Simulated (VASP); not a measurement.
# SrSi53 (a cell with a defect) in VASP: further runs, part 2 of 2

VASP 6.6.1. Earlier steps stand in the parts before.

## Step 3: Relaxation of the atoms, PBE

Input file INCAR:

```
PREC = Accurate
ENCUT = 520
EDIFF = 1E-6
ISMEAR = -1
SIGMA = 0.01
LREAL = Auto
LASPH = T
NELM = 60
ALGO = Normal
ISIF = 2
LWAVE = F
LCHARG = F
GGA = PE
IBRION = 2
NSW = 60
EDIFFG = -0.03
NELECT = 224.0
LUSENCCL = F
```

Input file KPOINTS:

```
regular mesh
0
Gamma
  2 2 2
```

Input file POSCAR:

```
SrSi53
1.0
    0.0000000000      8.1406800000      8.1406800000
    8.1406800000      0.0000000000      8.1406800000
    8.1406800000      8.1406800000      0.0000000000
Sr Si
1 53
Direct
    0.2500000000      0.2500000000      0.2500000000
    0.2500000000      0.2500000000      0.5833333333
    0.2500000000      0.2500000000      0.9166666667
    0.2500000000      0.5833333333      0.2500000000
    0.2500000000      0.5833333333      0.5833333333
    0.2500000000      0.5833333333      0.9166666667
    0.2500000000      0.9166666667      0.2500000000
    0.2500000000      0.9166666667      0.5833333333
    0.2500000000      0.9166666667      0.9166666667
    0.5833333333      0.2500000000      0.2500000000
    0.5833333333      0.2500000000      0.5833333333
    0.5833333333      0.2500000000      0.9166666667
    0.5833333333      0.5833333333      0.2500000000
    0.5833333333      0.5833333333      0.5833333333
    0.5833333333      0.5833333333      0.9166666667
    0.5833333333      0.9166666667      0.2500000000
    0.5833333333      0.9166666667      0.5833333333
    0.5833333333      0.9166666667      0.9166666667
    0.9166666667      0.2500000000      0.2500000000
    0.9166666667      0.2500000000      0.5833333333
    0.9166666667      0.2500000000      0.9166666667
    0.9166666667      0.5833333333      0.2500000000
    0.9166666667      0.5833333333      0.5833333333
    0.9166666667      0.5833333333      0.9166666667
    0.9166666667      0.9166666667      0.2500000000
    0.9166666667      0.9166666667      0.5833333333
    0.9166666667      0.9166666667      0.9166666667
    0.1666666667      0.1666666667      0.1666666667
    0.1666666667      0.1666666667      0.5000000000
    0.1666666667      0.1666666667      0.8333333333
    0.1666666667      0.5000000000      0.1666666667
    0.1666666667      0.5000000000      0.5000000000
    0.1666666667      0.5000000000      0.8333333333
    0.1666666667      0.8333333333      0.1666666667
    0.1666666667      0.8333333333      0.5000000000
    0.1666666667      0.8333333333      0.8333333333
    0.5000000000      0.1666666667      0.1666666667
    0.5000000000      0.1666666667      0.5000000000
    0.5000000000      0.1666666667      0.8333333333
    0.5000000000      0.5000000000      0.1666666667
    0.5000000000      0.5000000000      0.5000000000
    0.5000000000      0.5000000000      0.8333333333
    0.5000000000      0.8333333333      0.1666666667
    0.5000000000      0.8333333333      0.5000000000
    0.5000000000      0.8333333333      0.8333333333
    0.8333333333      0.1666666667      0.1666666667
    0.8333333333      0.1666666667      0.5000000000
    0.8333333333      0.1666666667      0.8333333333
    0.8333333333      0.5000000000      0.1666666667
    0.8333333333      0.5000000000      0.5000000000
    0.8333333333      0.5000000000      0.8333333333
    0.8333333333      0.8333333333      0.1666666667
    0.8333333333      0.8333333333      0.5000000000
    0.8333333333      0.8333333333      0.8333333333
```

Potentials or basis: VASP PAW PBE potentials, release 64 (Sr_sv, Si).

Started as:

```bash
> cat potpaw_PBE.64/Sr_sv/POTCAR potpaw_PBE.64/Si/POTCAR > POTCAR
> mpirun -np 1 vasp_std > vasp.out
```

Wall time 9.7 min (1 × NVIDIA H100 80GB with 1 thread of Intel Xeon 8481C, shared host); peak memory 1.9 GiB.

Results (log left out):

| Item | Value |
| --- | --- |
| Free energy | -271.9171 eV |
| Energy gained by relaxing | 87.9 meV/atom |
| Ionic steps | 14 |
| Largest force after relaxing | 0.024 eV/Å |

Forces in eV/Å, atoms in the order of the input:
```
Sr   0.000  0.000  0.000
Si  -0.001 -0.001 -0.005
Si   0.001  0.001 -0.005
Si  -0.001 -0.005 -0.001
Si  -0.009  0.009  0.009
Si   0.005  0.001 -0.001
Si   0.001 -0.005  0.001
Si   0.005 -0.001  0.001
Si  -0.014  0.014  0.014
Si  -0.005 -0.001 -0.001
Si   0.009 -0.009  0.009
Si   0.001  0.005 -0.001
Si   0.009  0.009 -0.009
Si  -0.009 -0.009 -0.009
Si   0.000  0.000  0.002
Si   0.001 -0.001  0.005
Si   0.000  0.002  0.000
Si  -0.002  0.000  0.000
Si  -0.005  0.001  0.001
Si  -0.001  0.005  0.001
Si   0.014 -0.014  0.014
Si  -0.001  0.001  0.005
Si   0.002  0.000  0.000
Si   0.000 -0.002  0.000
Si   0.014  0.014 -0.014
Si   0.000  0.000 -0.002
Si  -0.014 -0.014 -0.014
Si  -0.006 -0.006 -0.006
Si   0.006  0.006 -0.006
Si   0.000  0.000  0.003
Si   0.006 -0.006  0.006
Si   0.006  0.000  0.000
Si   0.000 -0.006  0.000
Si   0.000  0.003  0.000
Si   0.000  0.000 -0.006
Si  -0.003  0.000  0.000
Si  -0.006  0.006  0.006
Si   0.000  0.006  0.000
Si  -0.006  0.000  0.000
Si   0.000  0.000  0.006
Si   0.000  0.000  0.000
Si   0.000  0.000  0.006
Si  -0.006  0.000  0.000
Si   0.000  0.006  0.000
Si   0.012 -0.012 -0.012
Si   0.003  0.000  0.000
Si   0.000  0.000 -0.006
Si   0.000 -0.003  0.000
Si   0.000 -0.006  0.000
Si   0.006  0.000  0.000
Si  -0.012  0.012 -0.012
Si   0.000  0.000 -0.003
Si  -0.012 -0.012  0.012
Si   0.012  0.012  0.012
```

The path:
```csv
step,energy change (eV),largest force (eV/Å),pressure (GPa)
1,0.0000,5.4601,7.51
2,-3.5849,1.6547,7.02
3,-4.1537,1.0646,6.83
4,-4.6053,0.3127,6.48
5,-4.6108,0.3229,6.44
6,-4.6772,0.2571,6.37
7,-4.6986,0.2051,6.32
8,-4.7235,0.1410,6.27
9,-4.7283,0.1291,6.23
10,-4.7405,0.0808,6.19
11,-4.7407,0.0997,6.18
12,-4.7446,0.0323,6.18
13,-4.7447,0.0314,6.18
14,-4.7450,0.0236,6.17
```

Final structure:
```cif
data_structure
_symmetry_space_group_name_H-M 'P 1'
_symmetry_Int_Tables_number 1
_cell_length_a 11.5127
_cell_length_b 11.5127
_cell_length_c 11.5127
_cell_angle_alpha 60.000
_cell_angle_beta 60.000
_cell_angle_gamma 60.000
_cell_volume 1078.98
loop_
_atom_site_label
_atom_site_type_symbol
_atom_site_fract_x
_atom_site_fract_y
_atom_site_fract_z
_atom_site_occupancy
Sr1 Sr 0.25000 0.25000 0.25000 1
Si1 Si 0.25287 0.25287 0.58365 1
Si2 Si 0.25287 0.25287 0.91061 1
Si3 Si 0.25287 0.58365 0.25287 1
Si4 Si 0.24955 0.58348 0.58348 1
Si5 Si 0.25287 0.58365 0.91061 1
Si6 Si 0.25287 0.91061 0.25287 1
Si7 Si 0.25287 0.91061 0.58365 1
Si8 Si 0.24982 0.91673 0.91673 1
Si9 Si 0.58365 0.25287 0.25287 1
Si10 Si 0.58348 0.24955 0.58348 1
Si11 Si 0.58365 0.25287 0.91061 1
Si12 Si 0.58348 0.58348 0.24955 1
Si13 Si 0.58348 0.58348 0.58348 1
Si14 Si 0.58423 0.58423 0.91577 1
Si15 Si 0.58365 0.91061 0.25287 1
Si16 Si 0.58423 0.91577 0.58423 1
Si17 Si 0.58423 0.91577 0.91577 1
Si18 Si 0.91061 0.25287 0.25287 1
Si19 Si 0.91061 0.25287 0.58365 1
Si20 Si 0.91673 0.24982 0.91673 1
Si21 Si 0.91061 0.58365 0.25287 1
Si22 Si 0.91577 0.58423 0.58423 1
Si23 Si 0.91577 0.58423 0.91577 1
Si24 Si 0.91673 0.91673 0.24982 1
Si25 Si 0.91577 0.91577 0.58423 1
Si26 Si 0.91673 0.91673 0.91673 1
Si27 Si 0.14355 0.14355 0.14355 1
Si28 Si 0.14355 0.14355 0.56935 1
Si29 Si 0.16726 0.16726 0.83274 1
Si30 Si 0.14355 0.56935 0.14355 1
Si31 Si 0.16529 0.50099 0.50099 1
Si32 Si 0.16529 0.50099 0.83274 1
Si33 Si 0.16726 0.83274 0.16726 1
Si34 Si 0.16529 0.83274 0.50099 1
Si35 Si 0.16726 0.83274 0.83274 1
Si36 Si 0.56935 0.14355 0.14355 1
Si37 Si 0.50099 0.16529 0.50099 1
Si38 Si 0.50099 0.16529 0.83274 1
Si39 Si 0.50099 0.50099 0.16529 1
Si40 Si 0.50000 0.50000 0.50000 1
Si41 Si 0.50099 0.50099 0.83274 1
Si42 Si 0.50099 0.83274 0.16529 1
Si43 Si 0.50099 0.83274 0.50099 1
Si44 Si 0.49859 0.83380 0.83380 1
Si45 Si 0.83274 0.16726 0.16726 1
Si46 Si 0.83274 0.16529 0.50099 1
Si47 Si 0.83274 0.16726 0.83274 1
Si48 Si 0.83274 0.50099 0.16529 1
Si49 Si 0.83274 0.50099 0.50099 1
Si50 Si 0.83380 0.49859 0.83380 1
Si51 Si 0.83274 0.83274 0.16726 1
Si52 Si 0.83380 0.83380 0.49859 1
Si53 Si 0.83380 0.83380 0.83380 1
```

Levels at points of the mesh, in eV from the Fermi level:
```tsv
k point	band 108	band 109	band 110	band 111	band 112	band 113	band 114	band 115	band 116	band 117
(0.00, 0.00, 0.00)	-1.20	-1.20	-0.47	-0.47	-0.47	-0.18	-0.18	-0.02	0.20	0.20
(0.50, 0.00, 0.00)	-1.33	-1.33	-0.76	-0.23	-0.23	0.14	0.14	0.18	0.38	0.59
(0.50, 0.50, 0.00)	-1.27	-1.18	-0.93	-0.25	0.04	0.04	0.17	0.77	0.88	1.09
```

Caveat: the cell carries a net charge on a neutralising background, which shifts energy and pressure; the cell is charged against a uniform background, so pressure and absolute levels hang on convention.
